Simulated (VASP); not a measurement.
Input of a VASP 6.6.1 run:

The input POSCAR:

```
Si
1.0
   -3.4897952734      3.4897952734      3.3236145461
    3.4897952734     -3.4897952734      3.3236145461
    3.4897952734      3.4897952734     -3.3236145461
Si
8
Direct
    0.2013996517      0.2013996517      0.2013996517
    0.5000000000      0.0000000000      0.2986003483
    0.2986003483      0.5000000000      0.0000000000
    0.0000000000      0.2986003483      0.5000000000
    0.7986003483      0.7986003483      0.7986003483
    0.5000000000      0.0000000000      0.7013996517
    0.7013996517      0.5000000000      0.0000000000
    0.0000000000      0.7013996517      0.5000000000
```

INCAR.step1

```
PREC = Accurate
ENCUT = 520
ISMEAR = 0
SIGMA = 0.15
LREAL = False
LASPH = True
NELM = 60
NBANDS = 26
GGA = PE
ALGO = Normal
EDIFF = 1E-4
LWAVE = True
LCHARG = False
```

Contents of INCAR.step2:

```
PREC = Accurate
ENCUT = 520
EDIFF = 1E-6
ISMEAR = 0
SIGMA = 0.15
LREAL = False
LASPH = True
NELM = 60
ALGO = Normal
ISIF = 2
LWAVE = False
LCHARG = True
METAGGA = R2SCAN
LMIXTAU = True
LELF = True
LVHAR = True
NBANDS = 26
ISTART = 1
```

File KPOINTS:

```
Automatic mesh
0
Gamma
  8 8 8
```

Potentials or basis: VASP PAW PBE potentials, release 64 (Si).

Launch:

```bash
$ cat potpaw_PBE.64/Si/POTCAR > POTCAR
$ cp INCAR.step1 INCAR
$ mpirun -np 1 vasp_std > vasp.out
$ cp INCAR.step2 INCAR
$ mpirun -np 1 vasp_std > vasp.out
```

(1) What does it give for the largest force?

(2) Estimate the pressure.

(3) What does it give for the band gap on the k mesh?

Answers

(1) 0.427 eV/Å.

(2) -8.2 GPa.

(3) 0.03 eV.

Caveat: the cell differs from its parent crystal (strain +0.0500 x Voigt [1, 1, 0, 0, 0, 0]); the stress differs along the axes, from -10 to -4 GPa; the PAW data sets were made with another functional, which shifts forces and pressure a little.

The r2SCAN single point behind this (8 atoms in its input) took 27 min (wall time) on one MPI rank of Intel Xeon Platinum 8259CL (Skylake/Cascade Lake). The host was shared with other jobs.
